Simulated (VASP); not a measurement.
# Zn3CdSi4P8: single point with PBEsol

Crystal: Zn3CdSi4P8.

```
Zn Cd Si P
1.0
    10.85084   -0.00006   -0.00002
    -0.00006   10.85084   -0.00002
    -0.00002   -0.00002   10.45904
Zn Cd Si P
12 4 16 32
Direct
  0.00143 0.00084 0.99807
  0.00053 0.49897 0.99992
  0.49966 0.49969 0.99862
  0.99837 0.24969 0.25151
  0.50093 0.24977 0.25128
  0.25335 0.50316 0.75081
  0.74951 0.99926 0.74956
  0.74850 0.49964 0.74783
  0.25261 0.24819 0.49622
  0.24948 0.74909 0.50113
  0.75669 0.24917 0.50147
  0.75053 0.74996 0.50158
  0.50362 0.00111 0.00441
  0.99998 0.74912 0.24925
  0.50245 0.75073 0.24631
  0.24759 0.00125 0.74970
  0.00022 0.99949 0.50031
  0.00042 0.49821 0.50223
  0.50113 0.99828 0.49916
  0.50100 0.50328 0.49666
  0.24840 0.99929 0.25001
  0.25010 0.50115 0.24843
  0.74817 0.00325 0.24912
  0.75156 0.50039 0.25280
  0.24880 0.24994 0.00036
  0.24770 0.74771 0.00180
  0.75312 0.24925 0.99813
  0.75061 0.75011 0.99898
  0.00118 0.24780 0.74494
  0.99898 0.74867 0.75217
  0.49703 0.24806 0.75237
  0.49823 0.74737 0.75222
  0.13403 0.12539 0.12348
  0.13360 0.62614 0.12343
  0.63452 0.12557 0.12364
  0.63542 0.62345 0.12334
  0.11368 0.12394 0.62581
  0.11423 0.62454 0.62426
  0.61305 0.12759 0.62287
  0.61334 0.62563 0.62595
  0.36246 0.37324 0.12684
  0.36580 0.87501 0.12177
  0.86444 0.37667 0.12208
  0.86525 0.87507 0.12404
  0.37368 0.11553 0.37269
  0.37492 0.61450 0.37698
  0.87357 0.11369 0.37582
  0.87505 0.61394 0.37827
  0.12286 0.38636 0.37489
  0.12630 0.88822 0.37644
  0.62567 0.38773 0.37274
  0.62475 0.88576 0.37260
  0.12484 0.35913 0.87920
  0.12398 0.86280 0.87282
  0.62265 0.35956 0.87872
  0.62410 0.86277 0.87405
  0.38627 0.37579 0.62504
  0.39028 0.87382 0.62112
  0.88730 0.37478 0.62304
  0.88607 0.87407 0.62089
  0.37378 0.13862 0.87571
  0.37580 0.63748 0.87309
  0.87628 0.13528 0.87252
  0.87777 0.63790 0.87754
```

- Program: VASP 6.6.1
- Task: single point
- Functional: PBEsol
- Potentials or basis: VASP PAW PBE potentials, release 64 (Zn, Cd, Si, P)
- Cutoff: 520 eV
- k mesh: 1 × 1 × 1, shifted
- Occupations: fermi-dirac, width 0.05 eV
- Spin: no spin polarisation

```yaml
Pressure: 0.9 GPa
Largest_force: 2.066 eV/Å
Band_gap_on_the_k_mesh: 1.81 eV
```

Forces on the atoms (eV/Å):
```
Zn  -0.108 -0.098  0.023
Zn   0.052 -0.048 -0.080
Zn  -0.074 -0.121  0.113
Zn  -0.030  0.064 -0.111
Zn   0.001  0.092 -0.018
Zn  -0.280 -0.371 -0.008
Zn  -0.044  0.025 -0.143
Zn   0.042 -0.100  0.326
Zn  -0.220  0.260  0.260
Zn   0.040  0.091  0.004
Zn  -0.517  0.126 -0.110
Zn  -0.189  0.023 -0.068
Cd  -0.420 -0.074 -0.762
Cd  -0.061  0.229  0.419
Cd  -0.349 -0.263  0.273
Cd   0.664 -0.398 -0.007
Si  -0.037  0.219 -0.091
Si   0.080  0.287 -0.304
Si   0.069  0.504 -0.281
Si  -0.009 -0.555  0.520
Si   0.243  0.140 -0.384
Si  -0.173 -0.083  0.294
Si   0.223 -0.430 -0.058
Si  -0.042  0.084 -0.531
Si   0.227 -0.135  0.297
Si   0.274  0.465 -0.435
Si  -0.211 -0.067  0.210
Si  -0.150  0.052  0.169
Si  -0.103  0.365  0.659
Si   0.076  0.192 -0.596
Si   0.290  0.380 -0.439
Si   0.445  0.555 -0.537
P   -0.251 -0.154  0.249
P    0.738 -1.226 -0.561
P    1.131  1.387  1.032
P    0.898 -0.827 -0.770
P   -0.414  0.816 -1.403
P    0.286  0.037  0.297
P    0.391 -0.219  0.147
P    0.446 -0.078 -0.111
P    0.511  0.166 -0.179
P   -2.034 -0.075  0.265
P    0.356 -0.114  0.368
P   -0.801  1.061 -0.685
P    0.324 -0.090  0.116
P   -0.929 -0.163  0.127
P    0.224  0.303 -0.113
P   -0.682 -0.474  0.635
P    0.338 -0.384 -0.176
P    0.601  0.057  0.624
P    0.026 -0.666  0.331
P    1.032  0.619  0.884
P   -0.318  0.963 -0.825
P   -0.560 -0.539  1.031
P    0.153  0.707 -0.441
P    0.805 -0.434 -0.737
P   -0.246  0.076 -0.173
P   -0.158 -0.684 -0.070
P   -0.523 -0.002  0.433
P   -0.322 -0.072  0.537
P    0.016  0.576  0.229
P   -0.401 -0.677  0.630
P   -0.002 -0.421 -0.094
P   -0.344 -0.879 -0.202
```

Stress tensor (GPa, compression positive):
```
 0.82 -0.45 -0.13
-0.45  0.89  0.05
-0.13  0.05  0.86
```

Levels at points of the mesh, in eV from the valence-band top:
| k point | band 205 | band 206 | band 207 | band 208 | band 209 | band 210 | band 211 | band 212 |
| --- | --- | --- | --- | --- | --- | --- | --- | --- |
| (0.25, 0.25, 0.25) | -0.24 | -0.23 | -0.14 | 0.00 | 1.83 | 1.88 | 1.93 | 2.19 |

Wall time 30 min on 1 thread of Intel Xeon 8481C (shared host), peak memory 1.3 GiB.

Caveat: the PAW data sets were made with another functional, which shifts forces and pressure a little; a shifted mesh leaves out Γ, where band edges can lie. A k mesh can miss the band edges.
